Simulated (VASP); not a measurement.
# BiAu3 (P1) in VASP: single point with r2SCAN

Aim: the single point of BiAu3 with r2SCAN.

Program: VASP 6.6.1. These are calculated values, not measurements. Logs are shortened: lines on timing, memory, paths and dates and some standing lists are left out, and cuts for length are marked.

## Step 1: The cell of the first run

The typed cell holds 4 atoms: a = 4.210 Å, b = 4.220 Å, c = 4.197 Å, α = 90.18°, β = 90.40°, γ = 89.96°.

## Step 2: Single point, r2SCAN

Contents of POSCAR:

```
BiAu3
1.0
    4.2095560000      0.0013930000     -0.0147950000
    0.0013930000      4.2201200000     -0.0065230000
   -0.0148740000     -0.0065580000      4.1973700000
Au Bi
3 1
Direct
    0.9832130000      0.4639240000      0.4663070000
    0.5330110000      0.9485470000      0.4788930000
    0.4803770000      0.5254290000      0.9904670000
    0.9350310000      0.0097910000      0.9784460000
```

Contents of INCAR.step1:

```
PREC     = Accurate       # precision mode
ENCUT    = 550            # plane-wave cutoff, eV
ISMEAR   = -1             # smearing method
SIGMA    = 0.1            # smearing width, eV
LREAL    = False          # projectors in reciprocal space
LASPH    = True           # aspherical terms in the spheres
NELM     = 120            # most SCF steps
NBANDS   = 32             # bands
GGA      = PE             # functional
ALGO     = Normal         # electronic algorithm
EDIFF    = 1E-5           # SCF threshold, eV
LWAVE    = True           # write WAVECAR
LCHARG   = False          # write CHGCAR
GGA_COMPAT= False
```

Contents of INCAR.step2:

```
PREC     = Accurate       # precision mode
ENCUT    = 550            # plane-wave cutoff, eV
EDIFF    = 1E-6           # SCF threshold, eV
ISMEAR   = -1             # smearing method
SIGMA    = 0.1            # smearing width, eV
LREAL    = False          # projectors in reciprocal space
LASPH    = True           # aspherical terms in the spheres
NELM     = 120            # most SCF steps
ALGO     = Normal         # electronic algorithm
ISIF     = 2              # what is computed and relaxed
LWAVE    = False          # write WAVECAR
LCHARG   = False          # write CHGCAR
METAGGA  = R2SCAN         # meta-GGA
LMIXTAU  = True         
NBANDS   = 32             # bands
ISTART   = 1            
GGA_COMPAT= False
```

Contents of KPOINTS:

```
Automatic mesh
0
Gamma
  4 4 4
  0 0.5 0.5
```

Potentials or basis: VASP PAW PBE potentials, release 64 (Au, Bi_d).

Command:

```sh
$ cat potpaw_PBE.64/Au/POTCAR potpaw_PBE.64/Bi_d/POTCAR > POTCAR
$ cp INCAR.step1 INCAR
$ mpirun -np 1 vasp_std > vasp.out
$ cp INCAR.step2 INCAR
$ mpirun -np 1 vasp_std > vasp.out
```

OUTCAR:

```text
PREC = Accurate
   ENCUT = 550
   EDIFF = 1E-6
   ISMEAR = -1
   LREAL = False
   LASPH = True
   NELM = 120
   ISIF = 2
   METAGGA = R2SCAN
   ISTART = 1

 ion  position               nearest neighbor table
   1  0.983  0.464  0.466-   2 2.79   4 2.81   2 2.89   4 2.89   3 2.91   3 2.92   3 3.04   3 3.07
                             2 3.09   4 3.09   4 3.15   2 3.18
   2  0.533  0.949  0.479-   4 2.70   4 2.72   3 2.72   1 2.79   3 2.81   1 2.89   1 3.09   1 3.18
                             3 3.19   3 3.25   4 3.28   4 3.30
   3  0.480  0.525  0.990-   2 2.72   4 2.80   2 2.81   4 2.90   1 2.91   1 2.92   1 3.04   4 3.07
                             1 3.07   4 3.16   2 3.19   2 3.25
   4  0.935  0.010  0.978-   2 2.70   2 2.72   3 2.80   1 2.81   1 2.89   3 2.90   3 3.07   1 3.09
                             1 3.15   3 3.16   2 3.28   2 3.30

  LATTYP: Found a triclinic cell.
 ALAT       =     4.1974014771
 B/A-ratio  =     1.0029019747
 C/A-ratio  =     1.0054137766
 COS(alpha) =     0.0006664267
 COS(beta)  =     0.0031092401
 COS(gamma) =     0.0070586901

  Lattice vectors:

 A1 = (  -0.0148740000,  -0.0065580000,   4.1973700000)
 A2 = (  -4.2095560000,  -0.0013930000,   0.0147950000)
 A3 = (  -0.0013930000,  -4.2201200000,   0.0065230000)

Analysis of symmetry for initial positions (statically):
=====================================================================
 Subroutine PRICEL returns:
 Original cell was already a primitive cell.

 Routine SETGRP: Setting up the symmetry group for a
 triclinic supercell.

 Subroutine GETGRP returns: Found  1 space group operations
 (whereof  1 operations were pure point group operations)
 out of a pool of  2 trial point group operations.

The static configuration has the point symmetry C_1 .

Analysis of symmetry for dynamics (positions and initial velocities):
=====================================================================
 Subroutine PRICEL returns:
 Original cell was already a primitive cell.

 Routine SETGRP: Setting up the symmetry group for a
 triclinic supercell.

 Subroutine GETGRP returns: Found  1 space group operations
 (whereof  1 operations were pure point group operations)
 out of a pool of  2 trial point group operations.

The dynamic configuration has the point symmetry C_1 .

 Subroutine INISYM returns: Found  1 space group operations
 (whereof  1 operations are pure point group operations),
 and found     1 'primitive' translations

----------------------------------------------------------------------------------------

                                     Primitive cell

  volume of cell :      74.5645

  direct lattice vectors                    reciprocal lattice vectors
     4.209556000  0.001393000 -0.014795000     0.237557728 -0.000077113  0.000841700
     0.001393000  4.220120000 -0.006523000    -0.000077113  0.236960684  0.000369956
    -0.014874000 -0.006558000  4.197370000     0.000837230  0.000367981  0.238247966

  length of vectors
     4.209582230  4.220125271  4.197401477     0.237559232  0.236960985  0.238249722

  position of ions in fractional coordinates (direct lattice)
     0.983213000  0.463924000  0.466307000
     0.533011000  0.948547000  0.478893000
     0.480377000  0.525429000  0.990467000
     0.935031000  0.009791000  0.978446000

  ion indices of the primitive-cell ions
   primitive index   ion index
                 1           1
                 2           2
                 3           3
                 4           4

----------------------------------------------------------------------------------------

 KPOINTS: Automatic mesh

Automatic generation of k-mesh.
 Grid dimensions read from file:
 generate k-points for:    4    4    4

 Generating k-lattice:

  Cartesian coordinates                     Fractional coordinates (reciprocal lattice)
     0.059389432 -0.000019278  0.000210425     0.250000000  0.000000000  0.000000000
    -0.000019278  0.059240171  0.000092489     0.000000000  0.250000000 -0.000000000
     0.000209307  0.000091995  0.059561992    -0.000000000 -0.000000000  0.250000000

  Length of vectors
     0.059389808  0.059240246  0.059562430

  Shift w.r.t. Gamma in fractional coordinates (k-lattice)
     0.000000000  0.500000000  0.500000000

 Subroutine IBZKPT returns following result:
 ===========================================

 Found     32 irreducible k-points:

 Following reciprocal coordinates:
            Coordinates               Weight
  0.000000  0.125000  0.125000      2.000000
  0.250000  0.125000  0.125000      2.000000
  0.500000  0.125000  0.125000      2.000000
 -0.250000  0.125000  0.125000      2.000000
  0.000000  0.375000  0.125000      2.000000
  0.250000  0.375000  0.125000      2.000000
[... 16 lines left out ...]
  0.500000  0.375000  0.375000      2.000000
 -0.250000  0.375000  0.375000      2.000000
 [... further k-points ...]
   k-points           NKPTS =     32   k-points in BZ     NKDIM =     32   number of bands    NBANDS=     32
   number of dos      NEDOS =    301   number of ions     NIONS =      4
   total plane-waves  NPLWV =  32768
   dimension x,y,z NGX =    32 NGY =   32 NGZ =   32
   dimension x,y,z NGXF=    64 NGYF=   64 NGZF=   64
   ions per type =               3   1
   NGX,Y,Z   is equivalent  to a cutoff of  12.64, 12.61, 12.67 a.u.
   NGXF,Y,Z  is equivalent  to a cutoff of  25.28, 25.21, 25.35 a.u.
 SYSTEM =  unknown system
   PREC   = accura    normal or accurate (medium, high low for compatibility)
   ISTART =      1    job   : 0-new  1-cont  2-samecut
   ICHARG =      0    charge: 1-file 2-atom 10-const
   ISPIN  =      1    spin polarized calculation?
   LNONCOLLINEAR =      F non collinear calculations
   LSORBIT =      F    spin-orbit coupling
   LASPH  =      T    aspherical Exc in radial PAW
   ENCUT  =  550.0 eV  40.42 Ry    6.36 a.u.   8.05  8.07  8.03*2*pi/ulx,y,z
   NELM   =    120;   NELMIN=  2; NELMDL=  0     # of ELM steps
   EDIFF  = 0.1E-05   stopping-criterion for ELM
   LREAL  =      F    real-space projection
   EDIFFG = 0.1E-04   stopping-criterion for IOM
   NSW    =      0    number of steps for IOM
   IBRION =     -1    ionic relax: 0-MD 1-quasi-New 2-CG
   NFREE  =      0    steps in history (QN), initial steepest desc. (CG)
   ISIF   =      2    stress and relaxation
   ISYM   =      2    0-nonsym 1-usesym 2-fastsym
   POTIM  = 0.5000    time-step for ionic-motion
   TEBEG  =    0.0;   TEEND  =   0.0 temperature during run
   PSTRESS=    0.0 pullay stress
   NELECT =      48.0000    total number of electrons
   NUPDOWN=      -1.0000    fix difference up-down
   EMIN   =  10.00;   EMAX   =-10.00  energy-range for DOS
   EFERMI =   0.00;   METHOD = LEGACY
   ISMEAR =    -1;   SIGMA  =   0.10  broadening in eV -4-tet -1-fermi 0-gaus
   EFERMI_NEDOS =   21; number of points for ismear=-14 and -15
   IALGO  =     38    algorithm
   IMIX   =      4    mixing-type and parameters
     AMIX     =   0.40;   BMIX     =  1.00
     AMIX_MAG =   1.60;   BMIX_MAG =  1.00
  volume/ion in A,a.u.               =      18.64       125.80
  Fermi-wavevector in a.u.,A,eV,Ry     =   1.413550  2.671223 27.186137  1.998125
  Thomas-Fermi vector in A             =   2.535184
   LORBIT       =      0    0 simple, 1 ext, 2 COOP (PROOUT), +10 PAW based schemes
   METAGGA = R2SCAN    functional components
   LHFCALC =     F    Hartree Fock is set to
   AEXX    =    0.0000 exact exchange contribution
   IVDW    =     0    specifies the selected vdW correction
   LEPSILON=     F    determine dielectric tensor
   LRPA    =     F    only Hartree local field effects (RPA)
 non-spin polarized calculation
  energy-cutoff  :      550.00
  volume of cell :       74.56
 maximum number of plane-waves:      2208
   NGX = 17   NGY = 17   NGZ = 17

 number of electron      48.0000001 magnetization

 Free energy of the ion-electron system (eV)
  ---------------------------------------------------
  ext. energy  EPLUGINS =         0.00000000
  ---------------------------------------------------
  free energy    TOTEN  =      -209.03758038 eV

  energy without entropy =     -209.00528088  energy(sigma->0) =     -209.02143063

 E-fermi :  10.4121     XC(G=0): -13.2885

 val. band max:       10.3250930750   @ k =  -0.2500  -0.3750   0.1250
 cond. band min:      10.4293762472   @ k =   0.0000  -0.1250   0.1250
 fundamental gap:      0.1042831721
 Fermi energy:        10.4121248745

 k-point     1 :       0.0000    0.1250    0.1250
  band No.  band energies     occupation
      1     -13.7031      2.00000
      2     -13.6996      2.00000
      3     -13.6745      2.00000
      4     -13.6709      2.00000
      5     -13.6646      2.00000
      6      -3.5104      2.00000
[... 24 lines left out ...]
     31      18.0213      0.00000
     32      18.8696      0.00000

 k-point     2 :       0.2500    0.1250    0.1250
  band No.  band energies     occupation
      1     -13.7012      2.00000
      2     -13.6968      2.00000
      3     -13.6742      2.00000
      4     -13.6665      2.00000
      5     -13.6542      2.00000
      6      -3.1151      2.00000
[... 24 lines left out ...]
     31      18.8114      0.00000
     32      19.2346      0.00000

 k-point     3 :       0.5000    0.1250    0.1250
  band No.  band energies     occupation
      1     -13.7012      2.00000
      2     -13.6935      2.00000
      3     -13.6739      2.00000
      4     -13.6655      2.00000
      5     -13.6399      2.00000
      6      -2.6130      2.00000
[... 24 lines left out ...]
     31      18.2601      0.00000
     32      20.1630      0.00000

 k-point     4 :      -0.2500    0.1250    0.1250
  band No.  band energies     occupation
      1     -13.7031      2.00000
      2     -13.6965      2.00000
      3     -13.6740      2.00000
      4     -13.6667      2.00000
      5     -13.6537      2.00000
      6      -3.1294      2.00000
[... 654 lines left out ...]
     31      20.2051      0.00000
     32      21.7761      0.00000

 k-point    23 :       0.5000    0.3750    0.3750
  band No.  band energies     occupation
      1     -13.7138      2.00000
      2     -13.6856      2.00000
      3     -13.6797      2.00000
      4     -13.6667      2.00000
      5     -13.6270      2.00000
      6      -2.2763      2.00000
[... 24 lines left out ...]
     31      21.9685      0.00000
     32      23.0777      0.00000

 k-point    24 :      -0.2500    0.3750    0.3750
  band No.  band energies     occupation
      1     -13.7097      2.00000
      2     -13.6826      2.00000
      3     -13.6748      2.00000
      4     -13.6636      2.00000
      5     -13.6393      2.00000
      6      -2.3143      2.00000
[... 24 lines left out ...]
     31      20.2920      0.00000
     32      21.7921      0.00000

 [... further k-points ...]

------------------------ aborting loop because EDIFF is reached ----------------------------------------

  FORCE on cell =-STRESS in cart. coord.  units (eV):
  Direction    XX          YY          ZZ          XY          YZ          ZX
  --------------------------------------------------------------------------------------
  -------------------------------------------------------------------------------------
  Total        7.4727139      9.2157468     10.8832883      0.8200524      0.5918030      0.1713752
  in kB      160.5672962    198.0200987    233.8508084     17.6205862     12.7161584      3.6823631
  external PRESSURE =     197.4794011 kB  Pullay stress =       0.0000000 kB

 VOLUME and BASIS-vectors are now :
 -----------------------------------------------------------------------------
  energy-cutoff  :      550.00
  volume of cell :       74.56
      direct lattice vectors                 reciprocal lattice vectors
     4.209556000  0.001393000 -0.014795000     0.237557728 -0.000077113  0.000841700
     0.001393000  4.220120000 -0.006523000    -0.000077113  0.236960684  0.000369956
    -0.014874000 -0.006558000  4.197370000     0.000837230  0.000367981  0.238247966

 POSITION                                       TOTAL-FORCE (eV/Angst)
 -----------------------------------------------------------------------------------
      4.13260      1.95613      1.93969         0.884046      0.210963      0.418371
      2.23794      4.00058      1.99602        -2.056723      0.556751      0.226307
      2.00817      2.21155      4.14682        -1.066112     -0.890840     -0.425337
      3.92153      0.03621      4.09300         2.238789      0.123126     -0.219341
 -----------------------------------------------------------------------------------
    total drift:                               -0.000092      0.000455      0.000030

  FREE ENERGIE OF THE ION-ELECTRON SYSTEM (eV)
  ---------------------------------------------------
  free  energy   TOTEN  =      -209.0375803791 eV

  energy  without entropy=     -209.0052808823  energy(sigma->0) =     -209.02143063
```

It took 2.3 min on 1 thread of Intel Xeon (Emerald Rapids), shared host; peak memory 0.23 GiB.

Results:

| Item | Value |
| --- | --- |
| Free energy | -209.0376 eV |
| Pressure | 19.7 GPa |
| Largest force | 2.253 eV/Å |
| Band gap on the k mesh | zero (bands 24 and 25 overlap by 2.27 eV) |

Forces on the atoms (eV/Å):
```
Au   0.884  0.211  0.418
Au  -2.057  0.557  0.226
Au  -1.066 -0.891 -0.425
Bi   2.239  0.123 -0.219
```

Caveat: the k points lie up to 0.37 Å⁻¹ apart, too coarse for converged energies and pressures of a metal; the PAW data sets were made with another functional, which shifts forces and pressure a little; spin-orbit coupling is left out, which moves the levels of the heavy elements.

The gap in the log of VASP goes by the Fermi energy; the results here count the filled bands.